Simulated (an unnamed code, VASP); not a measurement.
**One calculation of HfBr3, two programs**

```xyz
4
Lattice="0.0000 3.5485 3.5485 3.5485 0.0000 3.5485 3.5485 3.5485 0.0000" Properties=species:S:1:pos:R:3 pbc="T T T"
Hf    3.5485    3.5485    3.5485
Br    0.0000    0.0000    0.0000
Br    5.3227    5.3227    5.3227
Br    1.7742    1.7742    1.7742
```

Alike in both runs: task relaxation of cell and atoms; functional PBE; k mesh 12 × 12 × 12; occupations gaussian, width 0.1 eV; no spin polarisation.

|  | VASP | unnamed code |
| --- | --- | --- |
| version | VASP 6.6.1 | unnamed code |
| potentials or method | VASP PAW PBE potentials, release 64 (Hf_pv, Br) | scalar-relativistic, plane waves, PAW |
| plane-wave cutoff (eV) | 500 | 420 |
| valence electrons in the cell | 31 | 47 |

VASP gave:

* gap on the k mesh at the Fermi level, each at its own relaxed structure (eV): none
* relaxed volume (Å³/atom): 22.20
* relaxed length of the cell vector where the two differ most in proportion (Å): 5.008

What did the unnamed code give for the same quantities?

gap on the k mesh at the Fermi level, each at its own relaxed structure (eV): none; relaxed volume (Å³/atom): 22.30; relaxed length of the cell vector where the two differ most in proportion (Å): 5.015.

A gap of «none» marks a metal or a gap that the smearing closes. VASP's potentials hold 31 valence electrons a cell and the unnamed code's 47, so a difference there can come from the potentials and not from the codes.

Neither program's run includes spin-orbit coupling.

How long it took:

- unnamed code: 132 s of wall time on 1 thread of an Intel Xeon at 2.5 GHz (Skylake/Cascade Lake), started by `dft run input.yaml --threads 1 --pin off --max-ram 2560MiB --backend cpu --events-out ev --progress --plain --runs-dir out`.

Each time is that of a single run on a host shared with other jobs, which can slow it. The unnamed code's time covers its whole relaxation, of 4 steps. The unnamed code was a development build. These times show the scale of the cost.
